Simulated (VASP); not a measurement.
# ZnSe (F-43m) in VASP: single point with PBE

Aim: the single point of ZnSe with PBE.

Program: VASP 6.6.1. These are calculated values, not measurements. Logs are shortened: lines on timing, memory, paths and dates and some standing lists are left out, and cuts for length are marked.

### 1 The cell of the first run

It takes space group F-43m (No. 216, cubic). Conventional cell: a = 5.665 Å, b = 5.665 Å, c = 5.665 Å, α = 90.00°, β = 90.00°, γ = 90.00°. Zn (site symmetry -43m) has 4 Se at 2.45 Å within 3.2 Å. Within 3.2 Å of Se (site symmetry -43m) lie 4 Zn at 2.45 Å.

### 2 Single point, PBE

POSCAR reads:

```
ZnSe
1.0
    0.0000000000      2.8324430000      2.8324430000
    2.8324430000      0.0000000000      2.8324430000
    2.8324430000      2.8324430000      0.0000000000
Zn Se
1 1
Direct
    0.0000000000      0.0000000000      0.0000000000
    0.7500000000      0.7500000000      0.7500000000
```

INCAR.step1 reads:

```
ALGO = Normal
EDIFF = 1E-6
ENCUT = 400
GGA = PE
GGA_COMPAT = F
ISIF = 2
ISMEAR = 0
LASPH = T
LCHARG = T
LORBIT = 11
LREAL = F
LWAVE = F
NBANDS = 16
NEDOS = 2001
NELM = 120
PREC = Accurate
SIGMA = 0.01
```

KPOINTS.step1 reads:

```
k-points
0
Gamma
  7 7 7
```

INCAR.step2 reads:

```
ALGO = Normal
EDIFF = 1E-6
ENCUT = 400
GGA = PE
GGA_COMPAT = F
ICHARG = 11
ISIF = 2
ISMEAR = -5
LASPH = T
LCHARG = F
LORBIT = 10
LREAL = F
LWAVE = F
NBANDS = 16
NEDOS = 1001
NELM = 120
PREC = Accurate
SIGMA = 0.01
```

KPOINTS.step2 reads:

```
k-points
0
Gamma
  11 11 11
```

Potentials or basis: VASP PAW PBE potentials, release 64 (Zn, Se).

Run with:

```
cat potpaw_PBE.64/Zn/POTCAR potpaw_PBE.64/Se/POTCAR > POTCAR
cp INCAR.step1 INCAR
cp KPOINTS.step1 KPOINTS
mpirun -np 1 vasp_std > vasp.out
cp INCAR.step2 INCAR
cp KPOINTS.step2 KPOINTS
mpirun -np 1 vasp_std > vasp.out
```

OUTCAR:

```text
EDIFF = 1E-6
   ENCUT = 400
   GGA = PE
   ICHARG = 11
   ISIF = 2
   ISMEAR = -5
   LASPH = T
   LORBIT = 10
   LREAL = F
   NELM = 120
   PREC = Accurate

 ion  position               nearest neighbor table
   1  0.000  0.000  0.000-   2 2.45   2 2.45   2 2.45   2 2.45
   2  0.750  0.750  0.750-   1 2.45   1 2.45   1 2.45   1 2.45

  LATTYP: Found a face centered cubic cell.
 ALAT       =     5.6648860000

  Lattice vectors:

 A1 = (   0.0000000000,   2.8324430000,   2.8324430000)
 A2 = (   2.8324430000,   0.0000000000,   2.8324430000)
 A3 = (   2.8324430000,   2.8324430000,   0.0000000000)

Analysis of symmetry for initial positions (statically):
=====================================================================
 Subroutine PRICEL returns:
 Original cell was already a primitive cell.

 Routine SETGRP: Setting up the symmetry group for a
 face centered cubic supercell.

 Subroutine GETGRP returns: Found 24 space group operations
 (whereof 24 operations were pure point group operations)
 out of a pool of 48 trial point group operations.

The static configuration has the point symmetry T_d .

Analysis of symmetry for dynamics (positions and initial velocities):
=====================================================================
 Subroutine PRICEL returns:
 Original cell was already a primitive cell.

 Routine SETGRP: Setting up the symmetry group for a
 face centered cubic supercell.

 Subroutine GETGRP returns: Found 24 space group operations
 (whereof 24 operations were pure point group operations)
 out of a pool of 48 trial point group operations.

The dynamic configuration has the point symmetry T_d .

 Subroutine INISYM returns: Found 24 space group operations
 (whereof 24 operations are pure point group operations),
 and found     1 'primitive' translations

----------------------------------------------------------------------------------------

                                     Primitive cell

  volume of cell :      45.4479

  direct lattice vectors                    reciprocal lattice vectors
     0.000000000  2.832443000  2.832443000    -0.176526059  0.176526059  0.176526059
     2.832443000  0.000000000  2.832443000     0.176526059 -0.176526059  0.176526059
     2.832443000  2.832443000  0.000000000     0.176526059  0.176526059 -0.176526059

  length of vectors
     4.005679305  4.005679305  4.005679305     0.305752103  0.305752103  0.305752103

  position of ions in fractional coordinates (direct lattice)
[... 82 lines left out ...]
   LREAL  =      F    real-space projection
   EDIFFG = 0.1E-04   stopping-criterion for IOM
   NSW    =      0    number of steps for IOM
   IBRION =     -1    ionic relax: 0-MD 1-quasi-New 2-CG
   NFREE  =      0    steps in history (QN), initial steepest desc. (CG)
   ISIF   =      2    stress and relaxation
   ISYM   =      2    0-nonsym 1-usesym 2-fastsym
   POTIM  = 0.5000    time-step for ionic-motion
   TEBEG  =    0.0;   TEEND  =   0.0 temperature during run
   PSTRESS=    0.0 pullay stress
   NELECT =      18.0000    total number of electrons
   NUPDOWN=      -1.0000    fix difference up-down
   EMIN   =  10.00;   EMAX   =-10.00  energy-range for DOS
   EFERMI =   0.00;   METHOD = LEGACY
   ISMEAR =    -5;   SIGMA  =   0.01  broadening in eV -4-tet -1-fermi 0-gaus
   EFERMI_NEDOS =   21; number of points for ismear=-14 and -15
   IALGO  =     38    algorithm
   IMIX   =      4    mixing-type and parameters
     AMIX     =   0.40;   BMIX     =  1.00
     AMIX_MAG =   1.60;   BMIX_MAG =  1.00
  volume/ion in A,a.u.               =      22.72       153.35
  Fermi-wavevector in a.u.,A,eV,Ry     =   1.202249  2.271922 19.665903  1.445403
  Thomas-Fermi vector in A             =   2.338036
   LORBIT       =     10    0 simple, 1 ext, 2 COOP (PROOUT), +10 PAW based schemes
   GGA     = PE    functional components
   LHFCALC =     F    Hartree Fock is set to
   AEXX    =    0.0000 exact exchange contribution
   IVDW    =     0    specifies the selected vdW correction
   LEPSILON=     F    determine dielectric tensor
   LRPA    =     F    only Hartree local field effects (RPA)
 non-spin polarized calculation
 Fermi weights with tetrahedron method with Bloechl corrections
  energy-cutoff  :      400.00
  volume of cell :       45.45
 maximum number of plane-waves:       869
 NGX is ok and might be reduce to    28

 number of electron      18.0000014 magnetization

 Free energy of the ion-electron system (eV)
  ---------------------------------------------------
  ext. energy  EPLUGINS =         0.00000000
  ---------------------------------------------------
  free energy    TOTEN  =        -6.01786505 eV

  energy without entropy =       -6.01786505  energy(sigma->0) =       -6.01786505

 E-fermi :   1.6482     XC(G=0):  -9.3279

 val. band max:        1.6268556526   @ k =   0.0000   0.0000   0.0000
 cond. band min:       2.9215535153   @ k =   0.0000   0.0000   0.0000
 fundamental gap:      1.2946978628
 Fermi energy:         1.6481929962

 k-point     1 :       0.0000    0.0000    0.0000
  band No.  band energies     occupation
      1     -11.6420      2.00000
      2      -4.9230      2.00000
      3      -4.9230      2.00000
      4      -4.9230      2.00000
      5      -4.5503      2.00000
      6      -4.5503      2.00000
[... 433 lines left out ...]
      3      -4.8495      2.00000
      4      -4.8285      2.00000
      5      -4.5658      2.00000
      6      -4.5303      2.00000
[... 8 lines left out ...]
     15      13.2065      0.00000
     16      14.5418      0.00000

 [... further k-points ...]
[... 5 lines left out ...]
  --------------------------------------------------------------------------------------
  -------------------------------------------------------------------------------------
  Total        0.6185293      0.6185293      0.6185293     -0.0000000      0.0000000     -0.0000000
  in kB       21.8050631     21.8050631     21.8050631     -0.0000000      0.0000000     -0.0000000
  external PRESSURE =      21.8050631 kB  Pullay stress =       0.0000000 kB

 VOLUME and BASIS-vectors are now :
 -----------------------------------------------------------------------------
  energy-cutoff  :      400.00
  volume of cell :       45.45
      direct lattice vectors                 reciprocal lattice vectors
     0.000000000  2.832443000  2.832443000    -0.176526059  0.176526059  0.176526059
     2.832443000  0.000000000  2.832443000     0.176526059 -0.176526059  0.176526059
     2.832443000  2.832443000  0.000000000     0.176526059  0.176526059 -0.176526059

 POSITION                                       TOTAL-FORCE (eV/Angst)
 -----------------------------------------------------------------------------------
      0.00000      0.00000      0.00000         0.000000     -0.000000     -0.000000
      4.24866      4.24866      4.24866        -0.000000      0.000000      0.000000
 -----------------------------------------------------------------------------------
    total drift:                               -0.000001     -0.000001     -0.000001

  FREE ENERGIE OF THE ION-ELECTRON SYSTEM (eV)
  ---------------------------------------------------
  free  energy   TOTEN  =        -6.0178650464 eV

  energy  without entropy=       -6.0178650464  energy(sigma->0) =       -6.01786505

 total charge

# of ion       s       p       d       tot
------------------------------------------
    1        0.535   0.448   9.785  10.768
    2        1.437   2.429   0.030   3.896
--------------------------------------------------
tot          1.971   2.877   9.815  14.664
```

It took 18 s on 1 thread of Intel Xeon 8481C, shared host; peak memory 0.16 GiB.

What came out:

| Property | Result |
| --- | --- |
| Valence electrons inside the program's atomic spheres | Zn 10.77; Se 3.90 |
